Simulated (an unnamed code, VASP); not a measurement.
# One calculation of SnS2, two programs

Contents of INCAR:

```
SYSTEM = SnS2
PREC     = Accurate       ! precision mode
ENCUT    = 400            ! plane-wave cutoff, eV
EDIFF    = 1E-6           ! SCF threshold, eV
ISMEAR   = 0              ! smearing method
SIGMA    = 0.02           ! smearing width, eV
LREAL    = .False.        ! projectors in reciprocal space
LASPH    = .True.         ! aspherical terms in the spheres
NELM     = 120            ! most SCF steps
ALGO     = Normal         ! electronic algorithm
ISIF     = 2              ! what is computed and relaxed
LWAVE    = .False.        ! write WAVECAR
LCHARG   = .False.        ! write CHGCAR
LDIPOL   = .True.       
IDIPOL   = 3            
DIPOL    = 0.5 0.5 0.500
GGA      = PE             ! functional
IVDW     = 12             ! dispersion correction
NBANDS   = 20             ! bands
GGA_COMPAT= .False.      
NELMDL   = -8
```

File KPOINTS:

```
Automatic mesh
0
Gamma
  9 9 1
  0 0 0
```

Contents of POSCAR:

```
SnS2
1.0
    3.6650000000      0.0000000000      0.0000000000
   -1.8325000000      3.1739831049      0.0000000000
    0.0000000000      0.0000000000     31.9155374534
S Sn
2 1
Direct
    0.0000000000      0.0000000000      0.4523103193
    0.6666666667      0.3333333333      0.5477183946
    0.3333333333      0.6666666667      0.5000147132
```

Input for the unnamed code:

```yaml
crystal:
  lattice:
    - [3.665, 0.0, 0.0]
    - [-1.8325, 3.1739831049, 0.0]
    - [0.0, 0.0, 31.9155374534]
  atoms:
    - { symbol: S, position: [0.0, 0.0, 0.4523103193] }
    - { symbol: Sn, position: [0.3333333333, 0.6666666667, 0.5000147132] }
    - { symbol: S, position: [0.6666666667, 0.3333333333, 0.5477183946] }
  periodic: [true, true, false]
basis:
  ecutwfc: 420
kpoints:
  mp_grid: { grid: [9, 9, 1] }
hamiltonian:
  xc: pbe
  dispersion: d3bj
scf:
  occupations: { method: gaussian, width: 0.02 }
output:
  forces: true
  stress: true
  eigenvalues: true
  write_density: true
  write_potential: true
  elf: true
  volumetric_format: npy
```

Alike in both runs: task single point; functional PBE; dispersion D3(BJ); k mesh 9 × 9 × 1; occupations gaussian, width 0.02 eV; no spin polarisation.

```csv
,VASP,unnamed code
version,VASP 6.6.1,unnamed code
potentials or method,"VASP PAW PBE potentials, release 64 (S, Sn_d), cutoff 400 eV","scalar-relativistic, plane waves, PAW"
valence electrons in the cell,26,26
```

```tsv
	VASP	unnamed code	unnamed code less VASP
gap on the k mesh at the Fermi level (eV)	1.50	1.50	+0.001
least direct gap on the mesh (eV)	1.78	1.78	0.000
rms of the force components (eV/Å)	0.194	0.191	-0.0025
```

The unnamed code's warnings: structure snapped to symmetry.

Cost of the runs:

|  | unnamed code | VASP |
| --- | --- | --- |
| wall time | 6.9 s | not given |
| run on | 1 thread | 1 core |
| processor | Intel Xeon Platinum 8488C (Sapphire Rapids) | Intel Xeon 6975P-C (Granite Rapids) |
| launch command | `dft run input.yaml --threads 1 --pin off --max-ram 3072MiB --backend cpu --events-out ev --progress --plain --runs-dir out` | `mpirun -np 1 vasp_std > vasp.out` |

Each time is that of a single run on a host shared with other jobs, which can slow it. A run may also have computed things that aren't shown. The unnamed code was a development build. These times show the scale of the cost.
